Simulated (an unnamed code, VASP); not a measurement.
# Te in VASP and in the unnamed code

Contents of INCAR:

```
PREC = Accurate
ENCUT = 600
EDIFF = 1E-6
ISMEAR = -1
SIGMA = 0.05
LREAL = F
LASPH = T
NELM = 100
ALGO = Normal
ISIF = 3
LWAVE = F
LCHARG = F
GGA = RP
IVDW = 12
IBRION = 2
NSW = 60
EDIFFG = -0.01
```

Contents of KPOINTS:

```
Automatic mesh
0
Gamma
  7 7 5
```

File POSCAR:

```
Te
1.0
    4.4540000000      0.0000000000      0.0000000000
   -2.2270000000      3.8572771485      0.0000000000
    0.0000000000      0.0000000000      5.9240000000
Te
3
Direct
    0.7310000000      0.7310000000      0.0000000000
    0.0000000000      0.2690000000      0.6666666667
    0.2690000000      0.0000000000      0.3333333333
```

input.yaml

```yaml
crystal:
  lattice:
    - [4.454, 0.0, 0.0]
    - [-2.227, 3.8572771485, 0.0]
    - [0.0, 0.0, 5.924]
  atoms:
    - { symbol: Te, position: [0.731, 0.731, 0.0] }
    - { symbol: Te, position: [0.0, 0.269, 0.6666666667] }
    - { symbol: Te, position: [0.269, 0.0, 0.3333333333] }
hamiltonian:
  xc: rpbe
  pseudopotentials: { kind: paw }
  dispersion: d3bj
kpoints:
  mp_grid: { grid: [7, 7, 5] }
scf:
  occupations: { method: fermi_dirac, width: 0.05 }
output:
  forces: true
  stress: true
relax:
  f_tol: 0.01
  max_steps: 40
  cell: { stress_tol: 0.05 }
```

Alike in both runs: task relaxation of cell and atoms; functional RPBE; dispersion D3(BJ); k mesh 7 × 7 × 5; occupations fermi-dirac, width 0.05 eV; no spin polarisation.

|  | VASP | unnamed code |
| --- | --- | --- |
| version | VASP 6.6.1 | unnamed code |
| potentials or method | VASP PAW PBE potentials, release 64 (Te) | unnamed-code PAW |
| plane-wave cutoff (eV) | 600 | 420 |
| valence electrons in the cell | 18 | 48 |

|  | VASP | unnamed code | unnamed code less VASP |
| --- | --- | --- | --- |
| relaxed volume (Å³/atom) | 20.36 | 20.40 | +0.038 |
| relaxed cell length with the largest relative difference (Å) | 3.115 | 3.117 | +0.0020 |

VASP's potentials were made for PBE, not for RPBE. VASP's potentials hold 18 valence electrons a cell and the unnamed code's 48, so a difference there can come from the potentials and not from the codes.

Neither program's run includes spin-orbit coupling. Noted on VASP's run: the volume moved by over 15 %. Noted on the unnamed code's run: the volume moved by over 15 %; the plane-wave basis is chosen anew once the cell has moved, so the energies of steps on either side of that aren't comparable.

Time and hardware:

|  | VASP | unnamed code |
| --- | --- | --- |
| wall time | not given | 77 s |
| run on | 1 core | 2 threads |
| processor | Intel Xeon 6975P-C (Granite Rapids) | Intel Xeon at 2.5 GHz (Skylake/Cascade Lake) |
| launch command | `mpirun -np 1 vasp_std > vasp.out` | `dft run input.yaml --threads 2 --pin off --max-ram 5632MiB --backend cpu --events-out ev --progress --plain --runs-dir out` |

Each time is that of a single run on a host shared with other jobs, which can slow it. The unnamed code's time covers its whole relaxation, of 16 steps. The unnamed code was a development build. These times show the scale of the cost.
